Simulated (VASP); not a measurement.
Wanted: the native input for a VASP 6.6.1 run.

```yaml
Task: single point
Functional: PBE
Potentials_or_basis: VASP PAW PBE potentials, release 64 (Si)
Cutoff: 400 eV
k_mesh: 1 × 1 × 1
Occupations: gaussian, width 0.05 eV
Spin: no spin polarisation
Dipole_correction: no
Further_INCAR_settings: ALGO = Normal; EDIFF = 1e-06; NBANDS = 48
```

The structure of Si (a cell with a defect) lies in POSCAR:

```
Si
1.0
    0.0000000000      5.4300000000      5.4300000000
    5.4300000000      0.0000000000      5.4300000000
    5.4300000000      5.4300000000      0.0000000000
Si
17
Direct
    0.0597815838     -0.0213278085     -0.0193314917
    0.1280645488      0.1281135359      0.1307873849
   -0.0121686924      0.0015303867      0.5049500921
    0.1294824125      0.1266024862      0.6128054328
   -0.0082191529      0.5021742173     -0.0003469613
    0.1272654696      0.6115151934      0.1301387661
   -0.0050291897      0.5010697053      0.5054494475
    0.1191010129      0.6289321363      0.6267332413
    0.4954758748      0.0076622468      0.0091806630
    0.6685817680      0.1135802947      0.1092749540
    0.4966073665      0.0065454880      0.4879257827
    0.6211265193      0.1195213628      0.6300635359
    0.4939831492      0.4903245856      0.0074597606
    0.6252375691      0.6297675875      0.1156370166
    0.4990313076      0.5041174954      0.4994830571
    0.6280792818      0.6287800184      0.6292868324
    0.4926413444      0.8363280847      0.8354078269
```

The input as run:

INCAR

```
PREC = Accurate
ENCUT = 400
EDIFF = 1E-6
ISMEAR = 0
SIGMA = 0.05
LREAL = F
LASPH = T
NELM = 120
ALGO = Normal
ISIF = 2
LWAVE = F
LCHARG = T
GGA = PE
LELF = T
LVHAR = T
NBANDS = 48
GGA_COMPAT = F
```

KPOINTS

```
regular mesh
0
Gamma
  1 1 1
```

Potentials or basis: VASP PAW PBE potentials, release 64 (Si).

The run is started by

```sh
$ cat potpaw_PBE.64/Si/POTCAR > POTCAR
$ mpirun -np 1 vasp_gam > vasp.out
```

It gave:

```
Pressure      : 11.4 GPa
Largest force : 0.321 eV/Å
```

Caveat: the k points lie up to 1.00 Å⁻¹ apart, too coarse for converged energies, forces and pressures.

Run time: 36 s on 1 thread of Intel Xeon 8481C, with other jobs on the host, peak memory 0.3 GiB.
